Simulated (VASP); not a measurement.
# SiO2 (P-1) in VASP: a series of runs, part 2 of 2

VASP 6.6.1. The steps go on from the part before.

**3. Single point, PBE+D3(BJ)**

Contents of INCAR:

```
SYSTEM = SiO2
PREC = Accurate ; ENCUT = 600
EDIFF = 1E-6 ; ISMEAR = -1
SIGMA = 0.02 ; LREAL = .False.
LASPH = .True. ; NELM = 120
ALGO = Normal ; ISIF = 2
LWAVE = .False. ; LCHARG = .False.
GGA = PE ; IVDW = 12
NBANDS = 25 ; GGA_COMPAT = .False.
```

Contents of KPOINTS:

```
Automatic mesh
0
Gamma
  10 10 4
  0 0 0
```

Contents of POSCAR:

```
SiO2
1.0
    2.6865908536     -0.0005119814     -0.0388468848
   -1.3426716334      2.3271735930      0.0279846047
   -1.1685866286     -0.8218730709      9.1920642732
Si O
2 4
Direct
    0.8319446768      0.4171060180      0.2493028120
    0.1680553232      0.5828939820      0.7506971880
    0.4334315969      0.7166630328      0.1495940484
    0.2305127702      0.1175572208      0.3490641777
    0.5665684031      0.2833369672      0.8504059516
    0.7694872298      0.8824427792      0.6509358223
```

Potentials or basis: VASP PAW PBE potentials, release 64 (Si, O).

Run with:

```sh
> cat potpaw_PBE.64/Si/POTCAR potpaw_PBE.64/O/POTCAR > POTCAR
> mpirun -np 1 vasp_std > vasp.out
```

It took 4.7 min on 1 thread of Oxide Virtual Turin-like, shared host; peak memory 0.37 GiB.

It converged, with:

* Free energy: -46.5893 eV
* Pressure: 0.2 GPa
* Largest force: 0.010 eV/Å
* Band gap on the k mesh: 6.13 eV (least direct gap 6.39 eV)
* Dispersion energy per atom: -0.187 eV

Forces in eV/Å, atoms in the order of the input:
```
Si   0.000  0.000  0.000
Si   0.000  0.000  0.000
O    0.000  0.000 -0.010
O    0.001  0.000  0.010
O    0.000  0.000  0.010
O   -0.001  0.000 -0.010
```

Stress tensor (GPa, compression positive):
```
 0.55  0.00 -0.04
 0.00  0.55  0.01
-0.04  0.01 -0.38
```

Levels at points of the mesh, in eV from the valence-band top:
```tsv
k point	band 13	band 14	band 15	band 16	band 17	band 18	band 19	band 20
(0.00, 0.00, 0.00)	-1.27	-1.24	-1.24	-0.26	6.13	7.07	8.15	8.21
(0.50, 0.00, 0.00)	-1.73	-1.64	-1.37	-1.06	7.64	7.84	10.01	10.16
(0.00, 0.50, 0.00)	-1.69	-1.68	-1.33	-1.05	7.69	7.79	9.86	10.35
(0.50, 0.50, 0.00)	-1.69	-1.69	-1.32	-1.06	7.70	7.78	9.87	10.33
(0.00, 0.00, 0.50)	-1.25	-1.25	-0.89	-0.87	6.58	6.60	8.16	8.21
(0.50, 0.00, 0.50)	-1.69	-1.68	-1.33	-1.04	7.69	7.79	9.86	10.35
(0.00, 0.50, 0.50)	-1.73	-1.64	-1.37	-1.06	7.64	7.84	10.00	10.16
(0.50, 0.50, 0.50)	-1.73	-1.64	-1.38	-1.05	7.63	7.84	10.00	10.17
```

A k mesh can miss the band edges.

**4. Single point, PBE+D3(BJ)**

Contents of INCAR:

```
ALGO = Normal
EDIFF = 1E-6
ENCUT = 600
GGA = PE
GGA_COMPAT = F
ISIF = 2
ISMEAR = 0
IVDW = 12
LASPH = T
LCHARG = F
LREAL = F
LWAVE = F
NBANDS = 25
NELM = 120
PREC = Accurate
SIGMA = 0.01
```

Contents of KPOINTS:

```
k-points
0
Gamma
  10 10 4
```

Contents of POSCAR:

```
SiO2
1.0
    2.6865775896     -0.0005545349     -0.0443976764
   -1.3426982173      2.3271992856      0.0322352266
   -1.1875258389     -0.8160335815      9.1943259799
Si O
2 4
Direct
    0.8328272303      0.4164352464      0.2493186217
    0.1671727697      0.5835647536      0.7506813783
    0.4331482054      0.7164903339      0.1496076683
    0.2325400653      0.1163982571      0.3490817764
    0.5668517946      0.2835096661      0.8503923317
    0.7674599347      0.8836017429      0.6509182236
```

Potentials or basis: VASP PAW PBE potentials, release 64 (Si, O).

Run with:

```sh
> cat potpaw_PBE.64/Si/POTCAR potpaw_PBE.64/O/POTCAR > POTCAR
> mpirun -np 1 vasp_std > vasp.out
```

OUTCAR:

```text
EDIFF = 1E-6
   ENCUT = 600
   GGA = PE
   ISIF = 2
   ISMEAR = 0
   IVDW = 12
   LASPH = T
   LREAL = F
   NELM = 120
   PREC = Accurate
 IVDW          = 12

 ion  position               nearest neighbor table
   1  0.833  0.416  0.249-   3 1.80   3 1.80   3 1.80   4 1.80   4 1.80   4 1.80
   2  0.167  0.584  0.751-   5 1.80   5 1.80   5 1.80   6 1.80   6 1.80   6 1.80
   3  0.433  0.716  0.150-   1 1.80   1 1.80   1 1.80
   4  0.233  0.116  0.349-   1 1.80   1 1.80   1 1.80
[... 890 lines left out ...]
  -------------------------------------------------------------------------------------
  Total       0.19302     0.19420    -0.13675     0.00122     0.00206    -0.00786
  in kB       5.38985     5.42281    -3.81866     0.03413     0.05752    -0.21951
  external pressure =        2.33 kB  Pullay stress =        0.00 kB

 VOLUME and BASIS-vectors are now :
 -----------------------------------------------------------------------------
  energy-cutoff  :      600.00
  volume of cell :       57.38
      direct lattice vectors                 reciprocal lattice vectors
     2.686577590 -0.000554535 -0.044397676     0.373376601  0.214491256  0.067261747
    -1.342698217  2.327199286  0.032235227     0.000720295  0.429587227  0.038220634
    -1.187525839 -0.816033582  9.194325980     0.001800440 -0.000470391  0.108953524

 POSITION                                       TOTAL-FORCE (eV/Angst)
 -----------------------------------------------------------------------------------
      1.38224      0.76521      2.26876        -0.000071      0.000024      0.000072
     -1.22588      0.74540      6.91340         0.000071     -0.000024     -0.000072
      0.02399      1.54509      1.37941         0.000209     -0.000043     -0.009953
      0.05391     -0.01411      3.20300        -0.000206      0.000007      0.009529
      0.13236     -0.03448      7.80276        -0.000209      0.000043      0.009953
      0.10245      1.52472      5.97916         0.000206     -0.000007     -0.009529
 -----------------------------------------------------------------------------------
    total drift:                               -0.000000     -0.000000      0.000000

  FREE ENERGIE OF THE ION-ELECTRON SYSTEM (eV)
  ---------------------------------------------------
  free  energy   TOTEN  =       -46.5893030573 eV

  energy  without entropy=      -46.5893030573  energy(sigma->0) =      -46.58930306
```

OSZICAR:

```text
N       E                     dE             d eps       ncg     rms          rms(c)
DAV:   1     0.167971944823E+03    0.16797E+03   -0.18766E+04 10208   0.137E+03
DAV:   2    -0.404681752143E+02   -0.20844E+03   -0.19982E+03 13246   0.293E+02
DAV:   3    -0.495977832684E+02   -0.91296E+01   -0.90833E+01 13689   0.601E+01
DAV:   4    -0.496808403095E+02   -0.83057E-01   -0.83020E-01 12313   0.647E+00
DAV:   5    -0.496817889249E+02   -0.94862E-03   -0.94840E-03 13755   0.669E-01    0.166E+01
DAV:   6    -0.454270736923E+02    0.42547E+01   -0.12036E+01 13407   0.235E+01    0.768E+00
DAV:   7    -0.454556635291E+02   -0.28590E-01   -0.73165E-01 12810   0.500E+00    0.290E+00
DAV:   8    -0.454599620156E+02   -0.42985E-02   -0.25872E-02 12988   0.144E+00    0.110E+00
DAV:   9    -0.454658155185E+02   -0.58535E-02   -0.11659E-02 12938   0.890E-01    0.246E-01
DAV:  10    -0.454662020685E+02   -0.38655E-03   -0.11015E-03 13380   0.225E-01    0.638E-02
DAV:  11    -0.454661644177E+02    0.37651E-04   -0.23912E-04 13136   0.114E-01    0.988E-03
DAV:  12    -0.454661675780E+02   -0.31603E-05   -0.13403E-05 13102   0.247E-02    0.654E-03
DAV:  13    -0.454661680746E+02   -0.49660E-06   -0.12078E-06 10224   0.778E-03
   1 F= -.46589303E+02 E0= -.46589303E+02  d E =-.124734E-68
```

Run time: 4.8 min. Hardware: 1 thread of Oxide Virtual Turin-like, shared host; peak memory 0.37 GiB.

What came out:

- Free energy: -46.5893 eV
- Pressure: 0.2 GPa
- Largest force: 0.010 eV/Å
- Band gap on the k mesh: 6.13 eV (least direct gap 6.39 eV)
- Dispersion energy per atom: -0.187 eV

Forces in eV/Å, atoms in the order of the input:
```
Si   0.000  0.000  0.000
Si   0.000  0.000  0.000
O    0.000  0.000 -0.010
O    0.000  0.000  0.010
O    0.000  0.000  0.010
O    0.000  0.000 -0.010
```

Stress tensor (GPa, compression positive):
```
 0.54  0.00 -0.02
 0.00  0.54  0.01
-0.02  0.01 -0.38
```

A k mesh can miss the band edges.

**5. The runs side by side**

| cell | smearing | gap on the mesh (eV) | pressure (GPa) | largest force (eV/Å) |
| --- | --- | --- | --- | --- |
| a = 2.687, b = 2.687, c = 9.302 Å, angles 90.2, 98.0, 120.0°, 6 atoms, atomic positions A | gaussian 0.02 eV | 6.13 | 0.2 | 0.01 |
| a = 2.687, b = 2.687, c = 9.302 Å, angles 90.2, 98.0, 120.0°, 6 atoms, atomic positions A | fermi-dirac 0.02 eV | 6.13 | 0.2 | 0.01 |
| a = 2.687, b = 2.687, c = 9.307 Å, angles 90.0, 98.3, 120.0°, 6 atoms, atomic positions B | gaussian 0.01 eV | 6.13 | 0.2 | 0.01 |

Alike in all rows: task single point; level PBE+D3(BJ); potentials or basis VASP PAW PBE potentials, release 64 (Si, O); no spin polarisation; k mesh 10 × 10 × 4; cutoff (eV) 600.

Total energies depend on the potentials used, so only differences within one code and one set of settings carry meaning.
